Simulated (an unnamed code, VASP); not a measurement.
VOsC4N4: VASP beside the unnamed code

```
V Os C N
1.0
     5.79879    0.00000    0.00000
     0.00000    5.79879    0.00000
     0.00000    0.00000    5.79879
V Os C N
1 1 4 4
Cartesian
  0.0000 0.0000 0.0000
  2.8994 2.8994 2.8994
  1.1150 1.1150 1.1150
  1.1150 4.6838 4.6838
  4.6838 1.1150 4.6838
  4.6838 4.6838 1.1150
  1.8103 1.8103 1.8103
  1.8103 3.9885 3.9885
  3.9885 1.8103 3.9885
  3.9885 3.9885 1.8103
```

Alike in both runs: functional PBE; k mesh 8 × 8 × 8; occupations gaussian, width 0.1 eV; no spin polarisation.

The unnamed code relaxed the structure, and its values are those at the end. VASP's run is a single point on that final structure, the one shown.

```csv
,VASP,unnamed code
version,VASP 6.6.1,unnamed code
potentials or method,"VASP PAW PBE potentials, release 64 (V_sv, Os, C, N)","scalar-relativistic, plane waves, PAW"
plane-wave cutoff (eV),520,420
valence electrons in the cell,57,65
```

VASP gave:

```
gap on the k mesh at the Fermi level (eV) : none
pressure (GPa)                            : 0.6
rms of the force components (eV/Å)        : 0.062
```

Estimate the unnamed code's values.

gap on the k mesh at the Fermi level (eV): none; pressure (GPa): 0.0; rms of the force components (eV/Å): 0.005.

A gap of «none» marks a metal or a gap that the smearing closes. VASP's potentials hold 57 valence electrons a cell and the unnamed code's 65, so a difference there can come from the potentials and not from the codes.

Spin-orbit coupling is off throughout. Noted on VASP's run: the standard files for N, O and F lose accuracy on very short bonds.

Cost of the runs:

|  | VASP | unnamed code |
| --- | --- | --- |
| wall time | not given | 88 s |
| run on | 1 core | 1 thread |
| processor | Intel Xeon 6975P-C (Granite Rapids) | Intel Xeon Platinum 8175M (Skylake/Cascade Lake) |
| launch command | `mpirun -np 1 vasp_std > vasp.out` | `dft run input.yaml --threads 1 --pin off --max-ram 2560MiB --backend cpu --events-out ev --progress --plain --runs-dir out` |

Each run was timed once on a shared host, so it is rough. The unnamed code's time covers its whole relaxation, of 3 steps. The unnamed code was a development build.
